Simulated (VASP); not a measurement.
# MgSi (P1) in VASP: single point with r2SCAN

Aim: the single point of MgSi with r2SCAN.

Program: VASP 6.6.1. These are calculated values, not measurements. Logs are shortened: lines on timing, memory, paths and dates and some standing lists are left out, and cuts for length are marked.

**1. The cell of the first run**

The typed cell holds 4 atoms: a = 4.125 Å, b = 4.122 Å, c = 3.960 Å, α = 90.65°, β = 90.34°, γ = 91.09°.

**2. Single point, r2SCAN**

POSCAR

```
MgSi
1.0
    4.1251800000     -0.0393280000     -0.0123510000
   -0.0393280000      4.1217650000     -0.0233130000
   -0.0118440000     -0.0223560000      3.9603720000
Mg Si
2 2
Direct
    0.0056850000      0.5074610000      0.4979670000
    0.4433460000      0.0542060000      0.4679990000
    0.0121400000      0.9572590000      0.9705080000
    0.5147080000      0.4617810000      0.0029440000
```

INCAR.step1

```
PREC = Accurate
ENCUT = 660
ISMEAR = 0
SIGMA = 0.0206
LREAL = F
LASPH = T
NELM = 120
NBANDS = 14
GGA = PE
ALGO = Normal
EDIFF = 1E-5
LWAVE = T
LCHARG = F
GGA_COMPAT = F
```

INCAR.step2

```
PREC = Accurate
ENCUT = 660
EDIFF = 1E-6
ISMEAR = 0
SIGMA = 0.0206
LREAL = F
LASPH = T
NELM = 120
ALGO = Normal
ISIF = 2
LWAVE = F
LCHARG = F
METAGGA = R2SCAN
LMIXTAU = T
NBANDS = 14
ISTART = 1
GGA_COMPAT = F
```

KPOINTS

```
Automatic mesh
0
Gamma
  5 5 5
  0 0 0.5
```

Potentials or basis: VASP PAW PBE potentials, release 64 (Mg, Si).

Launch:

```sh
cat potpaw_PBE.64/Mg/POTCAR potpaw_PBE.64/Si/POTCAR > POTCAR
cp INCAR.step1 INCAR
mpirun -np 1 vasp_std > vasp.out
cp INCAR.step2 INCAR
mpirun -np 1 vasp_std > vasp.out
```

OUTCAR:

```text
PREC = Accurate
   ENCUT = 660
   EDIFF = 1E-6
   ISMEAR = 0
   LREAL = F
   LASPH = T
   NELM = 120
   ISIF = 2
   METAGGA = R2SCAN
   ISTART = 1

 ion  position               nearest neighbor table
   1  0.006  0.507  0.498-   3 2.62   2 2.63   3 2.81   4 2.81   4 2.86   2 2.86   4 2.89   4 2.90
                             2 2.95   3 2.96   3 3.07   2 3.27
   2  0.443  0.054  0.468-   4 2.52   1 2.63   3 2.67   4 2.70   3 2.71   1 2.86   1 2.95   4 3.06
                             3 3.10   3 3.10   4 3.27   1 3.27
   3  0.012  0.957  0.971-   1 2.62   2 2.67   2 2.71   1 2.81   4 2.87   4 2.91   4 2.94   4 2.95
                             1 2.96   1 3.07   2 3.10   2 3.10
   4  0.515  0.462  0.003-   2 2.52   2 2.70   1 2.81   1 2.86   3 2.87   1 2.89   1 2.90   3 2.91
                             3 2.94   3 2.95   2 3.06   2 3.27

  LATTYP: Found a triclinic cell.
 ALAT       =     7.0830007293
 B/A-ratio  =     1.3120344244
 C/A-ratio  =     0.5591490048
 COS(alpha) =     0.0002657084
 COS(beta)  =     0.5560435256
 COS(gamma) =     0.7901542533

  Lattice vectors:

 A1 = (  -4.1763520000,   4.1387370000,   3.9494100000)
 A2 = (  -8.2896880000,   4.2004210000,   0.0013890000)
 A3 = (  -0.0118440000,  -0.0223560000,   3.9603720000)

Analysis of symmetry for initial positions (statically):
=====================================================================
 Subroutine PRICEL returns:
 Original cell was already a primitive cell.

 Routine SETGRP: Setting up the symmetry group for a
 triclinic supercell.

 Subroutine GETGRP returns: Found  1 space group operations
 (whereof  1 operations were pure point group operations)
 out of a pool of  2 trial point group operations.

The static configuration has the point symmetry C_1 .

Analysis of symmetry for dynamics (positions and initial velocities):
=====================================================================
 Subroutine PRICEL returns:
 Original cell was already a primitive cell.

 Routine SETGRP: Setting up the symmetry group for a
 triclinic supercell.

 Subroutine GETGRP returns: Found  1 space group operations
 (whereof  1 operations were pure point group operations)
 out of a pool of  2 trial point group operations.

The dynamic configuration has the point symmetry C_1 .

 Subroutine INISYM returns: Found  1 space group operations
 (whereof  1 operations are pure point group operations),
 and found     1 'primitive' translations

----------------------------------------------------------------------------------------

                                     Primitive cell

  volume of cell :      67.3294

  direct lattice vectors                    reciprocal lattice vectors
     4.125180000 -0.039328000 -0.012351000     0.242437968  0.002317407  0.000738123
    -0.039328000  4.121765000 -0.023313000     0.002317407  0.242644409  0.001376640
    -0.011844000 -0.022356000  3.960372000     0.000769720  0.001435570  0.252511938

  length of vectors
     4.125385954  4.122018547  3.960452809     0.242450167  0.242659380  0.252517192

  position of ions in fractional coordinates (direct lattice)
     0.005685000  0.507461000  0.497967000
     0.443346000  0.054206000  0.467999000
     0.012140000  0.957259000  0.970508000
     0.514708000  0.461781000  0.002944000

  ion indices of the primitive-cell ions
   primitive index   ion index
                 1           1
                 2           2
                 3           3
                 4           4

----------------------------------------------------------------------------------------

 KPOINTS: Automatic mesh

Automatic generation of k-mesh.
 Grid dimensions read from file:
 generate k-points for:    5    5    5

 Generating k-lattice:

  Cartesian coordinates                     Fractional coordinates (reciprocal lattice)
     0.048487594  0.000463481  0.000147625     0.200000000 -0.000000000 -0.000000000
     0.000463481  0.048528882  0.000275328     0.000000000  0.200000000  0.000000000
     0.000153944  0.000287114  0.050502388    -0.000000000 -0.000000000  0.200000000

  Length of vectors
     0.048490033  0.048531876  0.050503438

  Shift w.r.t. Gamma in fractional coordinates (k-lattice)
     0.000000000  0.000000000  0.500000000

 Subroutine IBZKPT returns following result:
 ===========================================

 Found     63 irreducible k-points:

 Following reciprocal coordinates:
            Coordinates               Weight
  0.000000  0.000000  0.100000      2.000000
  0.200000  0.000000  0.100000      2.000000
  0.400000  0.000000  0.100000      2.000000
 -0.400000 -0.000000  0.100000      2.000000
 -0.200000 -0.000000  0.100000      2.000000
 -0.000000  0.200000  0.100000      2.000000
[... 16 lines left out ...]
  0.400000 -0.200000  0.100000      2.000000
 -0.400000 -0.200000  0.100000      2.000000
 [... further k-points ...]
   k-points           NKPTS =     63   k-points in BZ     NKDIM =     63   number of bands    NBANDS=     14
   number of dos      NEDOS =    301   number of ions     NIONS =      4
   total plane-waves  NPLWV =  46656
   dimension x,y,z NGX =    36 NGY =   36 NGZ =   36
   dimension x,y,z NGXF=    72 NGYF=   72 NGZF=   72
   ions per type =               2   2
   NGX,Y,Z   is equivalent  to a cutoff of  14.51, 14.52, 15.11 a.u.
   NGXF,Y,Z  is equivalent  to a cutoff of  29.01, 29.04, 30.22 a.u.
 SYSTEM =  unknown system
   PREC   = accura    normal or accurate (medium, high low for compatibility)
   ISTART =      1    job   : 0-new  1-cont  2-samecut
   ICHARG =      0    charge: 1-file 2-atom 10-const
   ISPIN  =      1    spin polarized calculation?
   LNONCOLLINEAR =      F non collinear calculations
   LSORBIT =      F    spin-orbit coupling
   LASPH  =      T    aspherical Exc in radial PAW
   ENCUT  =  660.0 eV  48.51 Ry    6.96 a.u.   8.64  8.63  8.30*2*pi/ulx,y,z
   NELM   =    120;   NELMIN=  2; NELMDL=  0     # of ELM steps
   EDIFF  = 0.1E-05   stopping-criterion for ELM
   LREAL  =      F    real-space projection
   EDIFFG = 0.1E-04   stopping-criterion for IOM
   NSW    =      0    number of steps for IOM
   IBRION =     -1    ionic relax: 0-MD 1-quasi-New 2-CG
   NFREE  =      0    steps in history (QN), initial steepest desc. (CG)
   ISIF   =      2    stress and relaxation
   ISYM   =      2    0-nonsym 1-usesym 2-fastsym
   POTIM  = 0.5000    time-step for ionic-motion
   TEBEG  =    0.0;   TEEND  =   0.0 temperature during run
   PSTRESS=    0.0 pullay stress
   NELECT =      12.0000    total number of electrons
   NUPDOWN=      -1.0000    fix difference up-down
   EMIN   =  10.00;   EMAX   =-10.00  energy-range for DOS
   EFERMI =   0.00;   METHOD = LEGACY
   ISMEAR =     0;   SIGMA  =   0.02  broadening in eV -4-tet -1-fermi 0-gaus
   EFERMI_NEDOS =   21; number of points for ismear=-14 and -15
   IALGO  =     38    algorithm
   IMIX   =      4    mixing-type and parameters
     AMIX     =   0.40;   BMIX     =  1.00
     AMIX_MAG =   1.60;   BMIX_MAG =  1.00
  volume/ion in A,a.u.               =      16.83       113.59
  Fermi-wavevector in a.u.,A,eV,Ry     =   0.921298  1.741002 11.548501  0.848791
  Thomas-Fermi vector in A             =   2.046699
   LORBIT       =      0    0 simple, 1 ext, 2 COOP (PROOUT), +10 PAW based schemes
   METAGGA = R2SCAN    functional components
   LHFCALC =     F    Hartree Fock is set to
   AEXX    =    0.0000 exact exchange contribution
   IVDW    =     0    specifies the selected vdW correction
   LEPSILON=     F    determine dielectric tensor
   LRPA    =     F    only Hartree local field effects (RPA)
 non-spin polarized calculation
 Gauss-broadening in eV      SIGMA  =   0.02
  energy-cutoff  :      660.00
  volume of cell :       67.33
 maximum number of plane-waves:      2620
   NGX = 17   NGY = 17   NGZ = 17

 number of electron      12.0000000 magnetization

 Free energy of the ion-electron system (eV)
  ---------------------------------------------------
  ext. energy  EPLUGINS =         0.00000000
  ---------------------------------------------------
  free energy    TOTEN  =       -24.75885880 eV

  energy without entropy =      -24.75834604  energy(sigma->0) =      -24.75860242

 E-fermi :   6.3959     XC(G=0): -10.5693

 val. band max:        6.3883224102   @ k =   0.2000  -0.2000   0.1000
 cond. band min:       6.3975636451   @ k =  -0.2000   0.2000   0.1000
 fundamental gap:      0.0092412349
 Fermi energy:         6.3959415639

 k-point     1 :       0.0000    0.0000    0.1000
  band No.  band energies     occupation
      1      -5.6081      2.00000
      2       1.5253      2.00000
      3       2.7503      2.00000
      4       2.8438      2.00000
      5       3.1193      2.00000
      6       6.9087      0.00000
      7       7.0939      0.00000
      8       8.7044      0.00000
      9      10.4312      0.00000
     10      10.9016      0.00000
     11      11.4952      0.00000
     12      11.6998      0.00000
     13      12.0814      0.00000
     14      14.4748      0.00000

 k-point     2 :       0.2000    0.0000    0.1000
  band No.  band energies     occupation
      1      -5.2538      2.00000
      2      -0.2893      2.00000
      3       2.9919      2.00000
      4       3.3022      2.00000
      5       4.1103      2.00000
      6       7.2067      0.00000
      7       7.6738      0.00000
      8       8.3167      0.00000
      9       8.6778      0.00000
     10       9.4383      0.00000
     11      11.3815      0.00000
     12      12.1236      0.00000
     13      12.8147      0.00000
     14      15.0513      0.00000
[... 343 lines left out ...]
      1      -3.9183      2.00000
      2      -2.1778      2.00000
      3       1.9584      2.00000
      4       3.4276      2.00000
      5       4.2471      2.00000
      6       5.8073      2.00000
      7       8.1668      0.00000
      8       8.7189      0.00000
      9       9.9952      0.00000
     10      10.2655      0.00000
     11      10.7127      0.00000
     12      11.8723      0.00000
     13      12.9030      0.00000
     14      14.7885      0.00000

 k-point    24 :      -0.4000   -0.2000    0.1000
  band No.  band energies     occupation
      1      -3.8501      2.00000
      2      -2.3014      2.00000
      3       1.8807      2.00000
      4       3.6377      2.00000
      5       4.3761      2.00000
      6       5.6380      2.00000
      7       8.2733      0.00000
      8       8.7696      0.00000
      9       9.7550      0.00000
     10      10.0571      0.00000
     11      10.8362      0.00000
     12      11.9814      0.00000
     13      13.1668      0.00000
     14      14.4415      0.00000

 [... further k-points ...]

------------------------ aborting loop because EDIFF is reached ----------------------------------------

  FORCE on cell =-STRESS in cart. coord.  units (eV):
  Direction    XX          YY          ZZ          XY          YZ          ZX
  --------------------------------------------------------------------------------------
  -------------------------------------------------------------------------------------
  Total        0.8305125      2.0856757      2.4845251     -0.5349322     -0.0832620      0.0674951
  in kB       19.7629621     49.6309578     59.1220189    -12.7293025     -1.9813114      1.6061195
  external PRESSURE =      42.8386462 kB  Pullay stress =       0.0000000 kB

 VOLUME and BASIS-vectors are now :
 -----------------------------------------------------------------------------
  energy-cutoff  :      660.00
  volume of cell :       67.33
      direct lattice vectors                 reciprocal lattice vectors
     4.125180000 -0.039328000 -0.012351000     0.242437968  0.002317407  0.000738123
    -0.039328000  4.121765000 -0.023313000     0.002317407  0.242644409  0.001376640
    -0.011844000 -0.022356000  3.960372000     0.000769720  0.001435570  0.252511938

 POSITION                                       TOTAL-FORCE (eV/Angst)
 -----------------------------------------------------------------------------------
     -0.00240      2.08028      1.96023        -0.719581      0.102120     -0.234234
      1.82121      0.19553      1.84671         1.274635     -1.508627      0.489186
      0.00094      3.92342      3.82111        -0.627997      0.420209      0.355543
      2.10507      1.88304     -0.00546         0.072942      0.986298     -0.610495
 -----------------------------------------------------------------------------------
    total drift:                                0.000231     -0.000118     -0.000048

  FREE ENERGIE OF THE ION-ELECTRON SYSTEM (eV)
  ---------------------------------------------------
  free  energy   TOTEN  =       -24.7588588010 eV

  energy  without entropy=      -24.7583460370  energy(sigma->0) =      -24.75860242
```

Wall time 3.6 min (1 thread of Intel Xeon (Emerald Rapids), shared host); peak memory 0.27 GiB.

What came out:

```
Free energy            : -24.7589 eV
Pressure               : 4.3 GPa
Largest force          : 2.035 eV/Å
Band gap on the k mesh : zero (bands 6 and 7 overlap by 2.23 eV)
```

Forces in eV/Å, atoms in the order of the input:
```
Mg  -0.720  0.102 -0.234
Mg   1.275 -1.509  0.489
Si  -0.628  0.420  0.356
Si   0.073  0.986 -0.610
```

Stress tensor (GPa, compression positive):
```
 1.98 -1.27  0.16
-1.27  4.96 -0.20
 0.16 -0.20  5.91
```

Caveat: the cell stands under pressure; the PAW data sets were made with another functional, which shifts forces and pressure a little.
